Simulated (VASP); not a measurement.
# CoSi2 (Fm-3m) in VASP: single point with LDA

Aim: the single point of CoSi2 with LDA.

Everything below comes from runs of VASP 6.6.1. Logs are shortened: lines on timing, memory, paths and dates and some standing lists are left out, and cuts for length are marked.

### Step 1. The cell of the first run

It takes space group Fm-3m (No. 225, cubic). Conventional cell: a = 5.274 Å, b = 5.274 Å, c = 5.274 Å, α = 90.00°, β = 90.00°, γ = 90.00°. Co (site symmetry m-3m) has 8 Si at 2.28 Å within 3.0 Å. Si (site symmetry -43m) has 4 Co at 2.28 Å and 6 Si at 2.64 Å within 3.0 Å.

### Step 2. Single point, LDA

INCAR

```
SYSTEM = CoSi2
ALGO     = Normal         ! electronic algorithm
EDIFF    = 1E-6           ! SCF threshold, eV
ENCUT    = 600            ! plane-wave cutoff, eV
GGA_COMPAT= .FALSE.      
ISIF     = 2              ! what is computed and relaxed
ISMEAR   = 0              ! smearing method
LASPH    = .TRUE.         ! aspherical terms in the spheres
LCHARG   = .FALSE.        ! write CHGCAR
LREAL    = .FALSE.        ! projectors in reciprocal space
LWAVE    = .FALSE.        ! write WAVECAR
NBANDS   = 16             ! bands
NELM     = 120            ! most SCF steps
PREC     = Accurate       ! precision mode
SIGMA    = 0.1            ! smearing width, eV
```

KPOINTS

```
k-points
0
G
  14 14 14
  0 0 0
```

POSCAR

```
CoSi2
1.0
    0.0000000000      2.6371650144      2.6371650144
    2.6371650144      0.0000000000      2.6371650144
    2.6371650144      2.6371650144      0.0000000000
Co Si
1 2
Direct
    0.0000000000      0.0000000000      0.0000000000
    0.2500000000      0.2500000000      0.2500000000
    0.7500000000      0.7500000000      0.7500000000
```

Potentials or basis: VASP PAW LDA potentials, release 64 (Co, Si).

On the command line:

```
> cat potpaw_LDA.64/Co/POTCAR potpaw_LDA.64/Si/POTCAR > POTCAR
> mpirun -np 1 vasp_std > vasp.out
```

OUTCAR:

```text
SYSTEM = CoSi2
   EDIFF = 1E-6
   ENCUT = 600
   ISIF = 2
   ISMEAR = 0
   LASPH = .TRUE.
   LREAL = .FALSE.
   NELM = 120
   PREC = Accurate

 ion  position               nearest neighbor table
   1  0.000  0.000  0.000-   3 2.28   3 2.28   3 2.28   2 2.28   3 2.28   2 2.28   2 2.28   2 2.28

   2  0.250  0.250  0.250-   1 2.28   1 2.28   1 2.28   1 2.28   3 2.64   3 2.64   3 2.64   3 2.64
                             3 2.64   3 2.64
   3  0.750  0.750  0.750-   1 2.28   1 2.28   1 2.28   1 2.28   2 2.64   2 2.64   2 2.64   2 2.64
                             2 2.64   2 2.64

  LATTYP: Found a face centered cubic cell.
 ALAT       =     5.2743300288

  Lattice vectors:

 A1 = (   0.0000000000,   2.6371650144,   2.6371650144)
 A2 = (   2.6371650144,   0.0000000000,   2.6371650144)
 A3 = (   2.6371650144,   2.6371650144,   0.0000000000)

Analysis of symmetry for initial positions (statically):
=====================================================================
 Subroutine PRICEL returns:
 Original cell was already a primitive cell.

 Routine SETGRP: Setting up the symmetry group for a
 face centered cubic supercell.

 Subroutine GETGRP returns: Found 48 space group operations
 (whereof 48 operations were pure point group operations)
 out of a pool of 48 trial point group operations.

The static configuration has the point symmetry O_h .

Analysis of symmetry for dynamics (positions and initial velocities):
=====================================================================
 Subroutine PRICEL returns:
 Original cell was already a primitive cell.

 Routine SETGRP: Setting up the symmetry group for a
 face centered cubic supercell.

 Subroutine GETGRP returns: Found 48 space group operations
 (whereof 48 operations were pure point group operations)
 out of a pool of 48 trial point group operations.

The dynamic configuration has the point symmetry O_h .

 Subroutine INISYM returns: Found 48 space group operations
 (whereof 48 operations are pure point group operations),
 and found     1 'primitive' translations

----------------------------------------------------------------------------------------

                                     Primitive cell

  volume of cell :      36.6811

  direct lattice vectors                    reciprocal lattice vectors
     0.000000000  2.637165014  2.637165014    -0.189597540  0.189597540  0.189597540
     2.637165014  0.000000000  2.637165014     0.189597540 -0.189597540  0.189597540
     2.637165014  2.637165014  0.000000000     0.189597540  0.189597540 -0.189597540

  length of vectors
     3.729514530  3.729514530  3.729514530     0.328392573  0.328392573  0.328392573

  position of ions in fractional coordinates (direct lattice)
     0.000000000  0.000000000  0.000000000
     0.250000000  0.250000000  0.250000000
     0.750000000  0.750000000  0.750000000

  ion indices of the primitive-cell ions
   primitive index   ion index
                 1           1
                 2           2
                 3           3

----------------------------------------------------------------------------------------

 KPOINTS: k-points

Automatic generation of k-mesh.
 Grid dimensions read from file:
 generate k-points for:   14   14   14

 Generating k-lattice:

  Cartesian coordinates                     Fractional coordinates (reciprocal lattice)
    -0.013542681  0.013542681  0.013542681     0.071428571  0.000000000  0.000000000
     0.013542681 -0.013542681  0.013542681     0.000000000  0.071428571  0.000000000
     0.013542681  0.013542681 -0.013542681     0.000000000  0.000000000  0.071428571

  Length of vectors
     0.023456612  0.023456612  0.023456612

  Shift w.r.t. Gamma in fractional coordinates (k-lattice)
     0.000000000  0.000000000  0.000000000

 Subroutine IBZKPT returns following result:
 ===========================================

 Found    104 irreducible k-points:

 Following reciprocal coordinates:
            Coordinates               Weight
  0.000000  0.000000  0.000000      1.000000
  0.071429  0.000000  0.000000      8.000000
  0.142857  0.000000  0.000000      8.000000
  0.214286  0.000000  0.000000      8.000000
  0.285714  0.000000  0.000000      8.000000
  0.357143  0.000000  0.000000      8.000000
[... 16 lines left out ...]
  0.214286  0.142857  0.000000     24.000000
  0.285714  0.142857  0.000000     24.000000
 [... further k-points ...]
   k-points           NKPTS =    104   k-points in BZ     NKDIM =    104   number of bands    NBANDS=     16
   number of dos      NEDOS =    301   number of ions     NIONS =      3
   total plane-waves  NPLWV =  27000
   dimension x,y,z NGX =    30 NGY =   30 NGZ =   30
   dimension x,y,z NGXF=    60 NGYF=   60 NGZF=   60
   ions per type =               1   2
   NGX,Y,Z   is equivalent  to a cutoff of  13.37, 13.37, 13.37 a.u.
   NGXF,Y,Z  is equivalent  to a cutoff of  26.75, 26.75, 26.75 a.u.
 SYSTEM =  CoSi2
   PREC   = accura    normal or accurate (medium, high low for compatibility)
   ISTART =      0    job   : 0-new  1-cont  2-samecut
   ICHARG =      2    charge: 1-file 2-atom 10-const
   ISPIN  =      1    spin polarized calculation?
   LNONCOLLINEAR =      F non collinear calculations
   LSORBIT =      F    spin-orbit coupling
   LASPH  =      T    aspherical Exc in radial PAW
   ENCUT  =  600.0 eV  44.10 Ry    6.64 a.u.   7.45  7.45  7.45*2*pi/ulx,y,z
   NELM   =    120;   NELMIN=  2; NELMDL= -5     # of ELM steps
   EDIFF  = 0.1E-05   stopping-criterion for ELM
   LREAL  =      F    real-space projection
   EDIFFG = 0.1E-04   stopping-criterion for IOM
   NSW    =      0    number of steps for IOM
   IBRION =     -1    ionic relax: 0-MD 1-quasi-New 2-CG
   NFREE  =      0    steps in history (QN), initial steepest desc. (CG)
   ISIF   =      2    stress and relaxation
   ISYM   =      2    0-nonsym 1-usesym 2-fastsym
   POTIM  = 0.5000    time-step for ionic-motion
   TEBEG  =    0.0;   TEEND  =   0.0 temperature during run
   PSTRESS=    0.0 pullay stress
   NELECT =      17.0000    total number of electrons
   NUPDOWN=      -1.0000    fix difference up-down
   EMIN   =  10.00;   EMAX   =-10.00  energy-range for DOS
   EFERMI =   0.00;   METHOD = LEGACY
   ISMEAR =     0;   SIGMA  =   0.10  broadening in eV -4-tet -1-fermi 0-gaus
   EFERMI_NEDOS =   21; number of points for ismear=-14 and -15
   IALGO  =     38    algorithm
   IMIX   =      4    mixing-type and parameters
     AMIX     =   0.40;   BMIX     =  1.00
     AMIX_MAG =   1.60;   BMIX_MAG =  1.00
  volume/ion in A,a.u.               =      12.23        82.51
  Fermi-wavevector in a.u.,A,eV,Ry     =   1.266904  2.394102 21.837986  1.605047
  Thomas-Fermi vector in A             =   2.400081
   LORBIT       =      0    0 simple, 1 ext, 2 COOP (PROOUT), +10 PAW based schemes
   GGA     = CA    functional components
   LHFCALC =     F    Hartree Fock is set to
   AEXX    =    0.0000 exact exchange contribution
   IVDW    =     0    specifies the selected vdW correction
   LEPSILON=     F    determine dielectric tensor
   LRPA    =     F    only Hartree local field effects (RPA)
 non-spin polarized calculation
 Gauss-broadening in eV      SIGMA  =   0.10
  energy-cutoff  :      600.00
  volume of cell :       36.68
 maximum number of plane-waves:      1243
 NGX is ok and might be reduce to    30

 number of electron      16.9999996 magnetization

 Free energy of the ion-electron system (eV)
  ---------------------------------------------------
  ext. energy  EPLUGINS =         0.00000000
  ---------------------------------------------------
  free energy    TOTEN  =       -21.93196924 eV

  energy without entropy =      -21.92689603  energy(sigma->0) =      -21.92943263

 E-fermi :  10.6518     XC(G=0): -12.1200

 val. band max:       10.5673411297   @ k =   0.4286   0.0714   0.0000
 cond. band min:      10.6531381536   @ k =   0.4286   0.2143   0.0714
 fundamental gap:      0.0857970239
 Fermi energy:        10.6517912870

 k-point     1 :       0.0000    0.0000    0.0000
  band No.  band energies     occupation
      1      -2.7988      2.00000
      2       6.3282      2.00000
      3       6.3282      2.00000
      4       6.3282      2.00000
      5       8.5650      2.00000
      6       8.5650      2.00000
[... 8 lines left out ...]
     15      16.4599      0.00000
     16      16.4599      0.00000

 k-point     2 :       0.0714    0.0000    0.0000
  band No.  band energies     occupation
      1      -2.7186      2.00000
      2       6.1474      2.00000
      3       6.3571      2.00000
      4       6.3571      2.00000
      5       8.5401      2.00000
      6       8.5401      2.00000
[... 8 lines left out ...]
     15      16.1717      0.00000
     16      16.3100      0.00000

 k-point     3 :       0.1429    0.0000    0.0000
  band No.  band energies     occupation
      1      -2.4793      2.00000
      2       5.6455      2.00000
      3       6.4383      2.00000
      4       6.4383      2.00000
      5       8.4805      2.00000
      6       8.4805      2.00000
[... 8 lines left out ...]
     15      16.0736      0.00000
     16      16.7790      0.00000

 k-point     4 :       0.2143    0.0000    0.0000
  band No.  band energies     occupation
      1      -2.0844      2.00000
      2       4.8998      2.00000
      3       6.5542      2.00000
      4       6.5542      2.00000
      5       8.4271      2.00000
      6       8.4271      2.00000
[... 8 lines left out ...]
     15      16.9157      0.00000
     16      17.8618      0.00000
[... 324 lines left out ...]
 k-point    22 :       0.1429    0.1429    0.0000
  band No.  band energies     occupation
      1      -2.3728      2.00000
      2       5.7317      2.00000
      3       6.3617      2.00000
      4       6.3617      2.00000
      5       8.1454      2.00000
      6       8.6754      2.00000
[... 8 lines left out ...]
     15      17.2430      0.00000
     16      17.2430      0.00000

 k-point    23 :       0.2143    0.1429    0.0000
  band No.  band energies     occupation
      1      -2.0828      2.00000
      2       5.3127      2.00000
      3       6.4058      2.00000
      4       6.4430      2.00000
      5       7.9170      2.00000
      6       8.7157      2.00000
[... 8 lines left out ...]
     15      18.1390      0.00000
     16      18.2744      0.00000

 k-point    24 :       0.2857    0.1429    0.0000
  band No.  band energies     occupation
      1      -1.6402      2.00000
      2       4.6327      2.00000
      3       6.4895      2.00000
      4       6.5545      2.00000
      5       7.7239      2.00000
      6       8.7561      2.00000
[... 8 lines left out ...]
     15      19.1615      0.00000
     16      19.4537      0.00000

 [... further k-points ...]

------------------------ aborting loop because EDIFF is reached ----------------------------------------

  FORCE on cell =-STRESS in cart. coord.  units (eV):
  Direction    XX          YY          ZZ          XY          YZ          ZX
  --------------------------------------------------------------------------------------
  -------------------------------------------------------------------------------------
  Total        0.0258804      0.0258804      0.0258804      0.0000000      0.0000000     -0.0000000
  in kB        1.1304192      1.1304192      1.1304192      0.0000000      0.0000000     -0.0000000
  external PRESSURE =       1.1304192 kB  Pullay stress =       0.0000000 kB

 VOLUME and BASIS-vectors are now :
 -----------------------------------------------------------------------------
  energy-cutoff  :      600.00
  volume of cell :       36.68
      direct lattice vectors                 reciprocal lattice vectors
     0.000000000  2.637165014  2.637165014    -0.189597540  0.189597540  0.189597540
     2.637165014  0.000000000  2.637165014     0.189597540 -0.189597540  0.189597540
     2.637165014  2.637165014  0.000000000     0.189597540  0.189597540 -0.189597540

 POSITION                                       TOTAL-FORCE (eV/Angst)
 -----------------------------------------------------------------------------------
      0.00000      0.00000      0.00000        -0.000000     -0.000000     -0.000000
      1.31858      1.31858      1.31858         0.000000      0.000000      0.000000
      3.95575      3.95575      3.95575        -0.000000      0.000000     -0.000000
 -----------------------------------------------------------------------------------
    total drift:                                0.000000     -0.000000     -0.000000

  FREE ENERGIE OF THE ION-ELECTRON SYSTEM (eV)
  ---------------------------------------------------
  free  energy   TOTEN  =       -21.9319692360 eV

  energy  without entropy=      -21.9268960289  energy(sigma->0) =      -21.92943263
```

Run time: 100 s. Hardware: 1 thread of Intel Xeon 8481C, shared host; peak memory 0.2 GiB.

Results:

```yaml
Free_energy: -21.9320 eV
Pressure: 0.1 GPa
Band_gap_on_the_k_mesh: zero (an odd number of electrons rules out a gap without spin polarisation)
```

Levels at points of the mesh, in eV from the Fermi level:
| k point | band 6 | band 7 | band 8 | band 9 | band 10 | band 11 | band 12 | band 13 |
| --- | --- | --- | --- | --- | --- | --- | --- | --- |
| (0.00, 0.00, 0.00) | -2.09 | 1.11 | 3.46 | 3.46 | 3.46 | 3.58 | 3.58 | 3.58 |
| (0.50, 0.00, 0.00) | -1.80 | -1.80 | -0.48 | -0.48 | 2.77 | 3.55 | 3.55 | 4.67 |
| (0.50, 0.50, 0.00) | -2.15 | -2.15 | -2.07 | -1.47 | 1.71 | 2.92 | 8.64 | 9.94 |

Caveat: an odd number of electrons without spin polarisation forces a metal; a magnetic or distorted state may lie lower. Spin polarisation is off, so any magnetic state and its effect on volume and gap are missing.

The gap in the log of VASP goes by the Fermi energy; the results here count the filled bands.